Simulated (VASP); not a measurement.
# Co (P6_3/mmc) in VASP: further runs

Co is run at these levels: PBE; tasks: single point.

All numbers are computed with VASP 6.6.1; they aren't measurements. Logs are shortened: lines on timing, memory, paths and dates and some standing lists are left out, and cuts for length are marked.

### Step 1. The cell of the first run

Symmetry: P6_3/mmc, No. 194, hexagonal system. Conventional cell: a = 2.505 Å, b = 2.505 Å, c = 4.089 Å, α = 90.00°, β = 90.00°, γ = 120.00°. Co (site symmetry -6m2) has 12 Co at 2.50 to 2.51 Å within 3.3 Å.

### Step 2. Single point, PBE

INCAR

```
SYSTEM = Co
  PREC = Accurate
  ENCUT = 520
  EDIFF = 1E-6
  ISMEAR = -1
  SIGMA = 0.1
  LREAL = .False.
  LASPH = .True.
  NELM = 80
  ALGO = Normal
  ISIF = 2
  LWAVE = .False.
  LCHARG = .True.
  GGA = PE
  LELF = .True.
  LVHAR = .True.
  NBANDS = 16
```

KPOINTS

```
regular mesh
0
Gamma
  11 11 6
  0 0 0
```

POSCAR

```
Co
1.0
    2.5053999800      0.0000000000      0.0000000000
   -1.2526999900      2.1697400300      0.0000000000
    0.0000000000      0.0000000000      4.0893000000
Co
2
Direct
    0.3333333300      0.6666666700      0.2500000000
    0.6666666700      0.3333333300      0.7500000000
```

Potentials or basis: VASP PAW PBE potentials, release 64 (Co).

On the command line:

```console
$ cat potpaw_PBE.64/Co/POTCAR > POTCAR
$ mpirun -np 1 vasp_std > vasp.out
```

OUTCAR:

```text
SYSTEM = Co
   PREC = Accurate
   ENCUT = 520
   EDIFF = 1E-6
   ISMEAR = -1
   LREAL = .False.
   LASPH = .True.
   NELM = 80
   ISIF = 2
   GGA = PE

 ion  position               nearest neighbor table
   1  0.333  0.667  0.250-   2 2.50   2 2.50   2 2.50   2 2.50   2 2.50   2 2.50
   2  0.667  0.333  0.750-   1 2.50   1 2.50   1 2.50   1 2.50   1 2.50   1 2.50

  LATTYP: Found a hexagonal cell.
 ALAT       =     2.5053999800
 C/A-ratio  =     1.6321944730

  Lattice vectors:

 A1 = (   2.5053999800,   0.0000000000,   0.0000000000)
 A2 = (  -1.2526999900,   2.1697400300,   0.0000000000)
 A3 = (   0.0000000000,   0.0000000000,   4.0893000000)

Analysis of symmetry for initial positions (statically):
=====================================================================
 Subroutine PRICEL returns:
 Original cell was already a primitive cell.

 Routine SETGRP: Setting up the symmetry group for a
 hexagonal supercell.

 Subroutine GETGRP returns: Found 24 space group operations
 (whereof 12 operations were pure point group operations)
 out of a pool of 24 trial point group operations.

The static configuration has the point symmetry D_3d.
 The point group associated with its full space group is D_6h.

Analysis of symmetry for dynamics (positions and initial velocities):
=====================================================================
 Subroutine PRICEL returns:
 Original cell was already a primitive cell.

 Routine SETGRP: Setting up the symmetry group for a
 hexagonal supercell.

 Subroutine GETGRP returns: Found 24 space group operations
 (whereof 12 operations were pure point group operations)
 out of a pool of 24 trial point group operations.

The dynamic configuration has the point symmetry D_3d.
 The point group associated with its full space group is D_6h.

 Subroutine INISYM returns: Found 24 space group operations
 (whereof 12 operations are pure point group operations),
 and found     1 'primitive' translations

----------------------------------------------------------------------------------------

                                     Primitive cell

  volume of cell :      22.2297

  direct lattice vectors                    reciprocal lattice vectors
     2.505399980  0.000000000  0.000000000     0.399137865  0.230442354  0.000000000
    -1.252699990  2.169740030  0.000000000     0.000000000  0.460884708  0.000000000
     0.000000000  0.000000000  4.089300000     0.000000000  0.000000000  0.244540630

  length of vectors
     2.505399980  2.505399981  4.089300000     0.460884708  0.460884708  0.244540630

  position of ions in fractional coordinates (direct lattice)
     0.333333330  0.666666670  0.250000000
     0.666666670  0.333333330  0.750000000

  ion indices of the primitive-cell ions
   primitive index   ion index
                 1           1
                 2           2

----------------------------------------------------------------------------------------

 KPOINTS: regular mesh

Automatic generation of k-mesh.
 Grid dimensions read from file:
 generate k-points for:   11   11    6

 Generating k-lattice:

  Cartesian coordinates                     Fractional coordinates (reciprocal lattice)
     0.036285260  0.020949305  0.000000000     0.090909091  0.000000000  0.000000000
     0.000000000  0.041898610  0.000000000     0.000000000  0.090909091  0.000000000
     0.000000000  0.000000000  0.040756772     0.000000000  0.000000000  0.166666667

  Length of vectors
     0.041898610  0.041898610  0.040756772

  Shift w.r.t. Gamma in fractional coordinates (k-lattice)
     0.000000000  0.000000000  0.000000000

 Subroutine IBZKPT returns following result:
 ===========================================

 Found     64 irreducible k-points:

 Following reciprocal coordinates:
            Coordinates               Weight
  0.000000  0.000000  0.000000      1.000000
  0.090909 -0.000000  0.000000      6.000000
  0.181818 -0.000000  0.000000      6.000000
  0.272727  0.000000  0.000000      6.000000
  0.363636 -0.000000  0.000000      6.000000
  0.454545 -0.000000  0.000000      6.000000
[... 16 lines left out ...]
  0.090909  0.090909  0.166667     12.000000
  0.181818  0.090909  0.166667     24.000000
 [... further k-points ...]
   k-points           NKPTS =     64   k-points in BZ     NKDIM =     64   number of bands    NBANDS=     16
   number of dos      NEDOS =    301   number of ions     NIONS =      2
   total plane-waves  NPLWV =  12000
   dimension x,y,z NGX =    20 NGY =   20 NGZ =   30
   dimension x,y,z NGXF=    40 NGYF=   40 NGZF=   60
   ions per type =               2
   NGX,Y,Z   is equivalent  to a cutoff of  13.27, 13.27, 12.20 a.u.
   NGXF,Y,Z  is equivalent  to a cutoff of  26.54, 26.54, 24.39 a.u.
 SYSTEM =  Co
   PREC   = accura    normal or accurate (medium, high low for compatibility)
   ISTART =      0    job   : 0-new  1-cont  2-samecut
   ICHARG =      2    charge: 1-file 2-atom 10-const
   ISPIN  =      1    spin polarized calculation?
   LNONCOLLINEAR =      F non collinear calculations
   LSORBIT =      F    spin-orbit coupling
   LASPH  =      T    aspherical Exc in radial PAW
   ENCUT  =  520.0 eV  38.22 Ry    6.18 a.u.   4.66  4.66  7.60*2*pi/ulx,y,z
   NELM   =     80;   NELMIN=  2; NELMDL= -5     # of ELM steps
   EDIFF  = 0.1E-05   stopping-criterion for ELM
   LREAL  =      F    real-space projection
   EDIFFG = 0.1E-04   stopping-criterion for IOM
   NSW    =      0    number of steps for IOM
   IBRION =     -1    ionic relax: 0-MD 1-quasi-New 2-CG
   NFREE  =      0    steps in history (QN), initial steepest desc. (CG)
   ISIF   =      2    stress and relaxation
   ISYM   =      2    0-nonsym 1-usesym 2-fastsym
   POTIM  = 0.5000    time-step for ionic-motion
   TEBEG  =    0.0;   TEEND  =   0.0 temperature during run
   PSTRESS=    0.0 pullay stress
   NELECT =      18.0000    total number of electrons
   NUPDOWN=      -1.0000    fix difference up-down
   EMIN   =  10.00;   EMAX   =-10.00  energy-range for DOS
   EFERMI =   0.00;   METHOD = LEGACY
   ISMEAR =    -1;   SIGMA  =   0.10  broadening in eV -4-tet -1-fermi 0-gaus
   EFERMI_NEDOS =   21; number of points for ismear=-14 and -15
   IALGO  =     38    algorithm
   IMIX   =      4    mixing-type and parameters
     AMIX     =   0.40;   BMIX     =  1.00
     AMIX_MAG =   1.60;   BMIX_MAG =  1.00
  volume/ion in A,a.u.               =      11.11        75.01
  Fermi-wavevector in a.u.,A,eV,Ry     =   1.525882  2.883500 31.678680  2.328317
  Thomas-Fermi vector in A             =   2.633992
   LORBIT       =      0    0 simple, 1 ext, 2 COOP (PROOUT), +10 PAW based schemes
   GGA     = PE    functional components
   LHFCALC =     F    Hartree Fock is set to
   AEXX    =    0.0000 exact exchange contribution
   IVDW    =     0    specifies the selected vdW correction
   LEPSILON=     F    determine dielectric tensor
   LRPA    =     F    only Hartree local field effects (RPA)
 non-spin polarized calculation
  energy-cutoff  :      520.00
  volume of cell :       22.23
 maximum number of plane-waves:       615
 NGX is ok and might be reduce to    20
   NGX =  9   NGY =  9   NGZ = 15

 number of electron      18.0000005 magnetization

 Free energy of the ion-electron system (eV)
  ---------------------------------------------------
  ext. energy  EPLUGINS =         0.00000000
  ---------------------------------------------------
  free energy    TOTEN  =       -13.64858096 eV

  energy without entropy =      -13.44964968  energy(sigma->0) =      -13.54911532

 E-fermi :   9.7930     XC(G=0): -13.2783

 val. band max:        9.7860184714   @ k =   0.3636  -0.0000   0.3333
 cond. band min:       9.7952456586   @ k =   0.0000   0.0000   0.3333
 fundamental gap:      0.0092271871
 Fermi energy:         9.7929845904

 k-point     1 :       0.0000    0.0000    0.0000
  band No.  band energies     occupation
      1       1.1374      2.00000
      2       5.3299      2.00000
      3       8.0331      2.00000
      4       8.1138      2.00000
      5       8.1138      2.00000
      6       8.4247      2.00000
[... 8 lines left out ...]
     15      34.3650      0.00000
     16      34.3658      0.00000

 k-point     2 :       0.0909   -0.0000    0.0000
  band No.  band energies     occupation
      1       1.4235      2.00000
      2       5.5122      2.00000
      3       7.8287      2.00000
      4       8.2503      2.00000
      5       8.2662      2.00000
      6       8.3655      2.00000
[... 8 lines left out ...]
     15      32.0344      0.00000
     16      32.0949      0.00000

 k-point     3 :       0.1818   -0.0000    0.0000
  band No.  band energies     occupation
      1       2.2484      2.00000
      2       5.9517      2.00000
      3       7.5207      2.00000
      4       7.5617      2.00000
      5       8.1417      2.00000
      6       8.5389      1.99999
[... 8 lines left out ...]
     15      29.4860      0.00000
     16      31.0898      0.00000

 k-point     4 :       0.2727    0.0000    0.0000
  band No.  band energies     occupation
      1       3.4851      2.00000
      2       6.2483      2.00000
      3       6.8516      2.00000
      4       7.3496      2.00000
      5       8.0512      2.00000
      6       8.3062      2.00000
[... 8 lines left out ...]
     15      27.3307      0.00000
     16      28.8452      0.00000

 k-point     5 :       0.3636   -0.0000    0.0000
  band No.  band energies     occupation
      1       4.7936      2.00000
      2       6.1219      2.00000
      3       6.3870      2.00000
      4       7.4442      2.00000
      5       8.1134      2.00000
      6       8.2291      2.00000
[... 8 lines left out ...]
     15      25.6768      0.00000
     16      25.7173      0.00000

 k-point     6 :       0.4545   -0.0000    0.0000
  band No.  band energies     occupation
      1       5.5810      2.00000
      2       5.9102      2.00000
      3       6.1589      2.00000
      4       7.7456      2.00000
      5       8.0057      2.00000
      6       8.1135      2.00000
[... 8 lines left out ...]
     15      23.1258      0.00000
     16      24.2248      0.00000

 k-point     7 :       0.0909    0.0909    0.0000
  band No.  band energies     occupation
      1       1.9801      2.00000
      2       5.8319      2.00000
      3       7.5830      2.00000
      4       7.8122      2.00000
      5       8.2282      2.00000
      6       8.4381      2.00000
[... 8 lines left out ...]
     15      28.0807      0.00000
     16      33.8617      0.00000

 k-point     8 :       0.1818    0.0909    0.0000
  band No.  band energies     occupation
      1       3.0221      2.00000
      2       6.2622      2.00000
      3       7.1066      2.00000
      4       7.2749      2.00000
      5       8.0852      2.00000
      6       8.2314      2.00000
[... 8 lines left out ...]
     15      25.9522      0.00000
     16      30.6557      0.00000

 k-point     9 :       0.2727    0.0909    0.0000
  band No.  band energies     occupation
      1       4.3424      2.00000
      2       6.3307      2.00000
      3       6.5830      2.00000
      4       7.2157      2.00000
      5       8.0346      2.00000
      6       8.1405      2.00000
[... 8 lines left out ...]
     15      24.4003      0.00000
     16      27.3480      0.00000
[... 172 lines left out ...]
 k-point    19 :       0.1818   -0.0000    0.1667
  band No.  band energies     occupation
      1       2.4976      2.00000
      2       5.8885      2.00000
      3       7.3117      2.00000
      4       7.5620      2.00000
      5       8.0366      2.00000
      6       8.3992      2.00000
[... 8 lines left out ...]
     15      29.8054      0.00000
     16      30.3035      0.00000

 k-point    20 :       0.2727    0.0000    0.1667
  band No.  band energies     occupation
      1       3.6876      2.00000
      2       6.2471      2.00000
      3       6.7413      2.00000
      4       7.3974      2.00000
      5       7.9069      2.00000
      6       8.3634      2.00000
[... 8 lines left out ...]
     15      27.1542      0.00000
     16      27.6961      0.00000

 k-point    21 :       0.3636   -0.0000    0.1667
  band No.  band energies     occupation
      1       4.8703      2.00000
      2       6.1008      2.00000
      3       6.4840      2.00000
      4       7.2579      2.00000
      5       8.1898      2.00000
      6       8.2137      2.00000
[... 8 lines left out ...]
     15      24.1696      0.00000
     16      26.1198      0.00000

 k-point    22 :       0.4545   -0.0000    0.1667
  band No.  band energies     occupation
      1       5.4372      2.00000
      2       5.9065      2.00000
      3       6.5129      2.00000
      4       7.1287      2.00000
      5       8.1209      2.00000
      6       8.4168      2.00000
[... 8 lines left out ...]
     15      23.6758      0.00000
     16      25.2576      0.00000

 k-point    23 :       0.0909    0.0909    0.1667
  band No.  band energies     occupation
      1       2.2359      2.00000
      2       5.7505      2.00000
      3       7.5058      2.00000
      4       7.6162      2.00000
      5       8.1104      2.00000
      6       8.3066      2.00000
[... 8 lines left out ...]
     15      28.3279      0.00000
     16      32.4001      0.00000

 k-point    24 :       0.1818    0.0909    0.1667
  band No.  band energies     occupation
      1       3.2485      2.00000
      2       6.2557      2.00000
      3       6.9188      2.00000
      4       7.3294      2.00000
      5       7.9731      2.00000
      6       8.2455      2.00000
[... 8 lines left out ...]
     15      26.2141      0.00000
     16      29.1327      0.00000

 [... further k-points ...]

------------------------ aborting loop because EDIFF is reached ----------------------------------------

  FORCE on cell =-STRESS in cart. coord.  units (eV):
  Direction    XX          YY          ZZ          XY          YZ          ZX
  --------------------------------------------------------------------------------------
  -------------------------------------------------------------------------------------
  Total       -1.9319026     -1.9319026     -2.3978008      0.0000000      0.0000000     -0.0000000
  in kB     -139.2393768   -139.2393769   -172.8183843      0.0000000      0.0000000     -0.0000000
  external PRESSURE =    -150.4323794 kB  Pullay stress =       0.0000000 kB

 VOLUME and BASIS-vectors are now :
 -----------------------------------------------------------------------------
  energy-cutoff  :      520.00
  volume of cell :       22.23
      direct lattice vectors                 reciprocal lattice vectors
     2.505399980  0.000000000  0.000000000     0.399137865  0.230442354  0.000000000
    -1.252699990  2.169740030  0.000000000     0.000000000  0.460884708  0.000000000
     0.000000000  0.000000000  4.089300000     0.000000000  0.000000000  0.244540630

 POSITION                                       TOTAL-FORCE (eV/Angst)
 -----------------------------------------------------------------------------------
     -0.00000      1.44649      1.02232         0.000000      0.000000      0.000000
      1.25270      0.72325      3.06697        -0.000000     -0.000000      0.000000
 -----------------------------------------------------------------------------------
    total drift:                               -0.000000      0.000000     -0.000000

  FREE ENERGIE OF THE ION-ELECTRON SYSTEM (eV)
  ---------------------------------------------------
  free  energy   TOTEN  =       -13.6485809585 eV

  energy  without entropy=      -13.4496496817  energy(sigma->0) =      -13.54911532
```

Run time: 14 s. Hardware: 1 thread of Intel Xeon Platinum 8488C (Sapphire Rapids), shared host; peak memory 0.14 GiB.

Results:

```yaml
Free_energy: -13.6486 eV
Pressure: -15.0 GPa
Band_gap_on_the_k_mesh: zero (bands 9 and 10 overlap by 1.30 eV)
```

Caveat: the cell stands under tension; the run has no spin polarisation. Spin polarisation is off, so any magnetic state and its effect on volume and gap are missing.

(Continued in part 2 of 2.)

The gap in the log of VASP goes by the Fermi energy; the results here count the filled bands.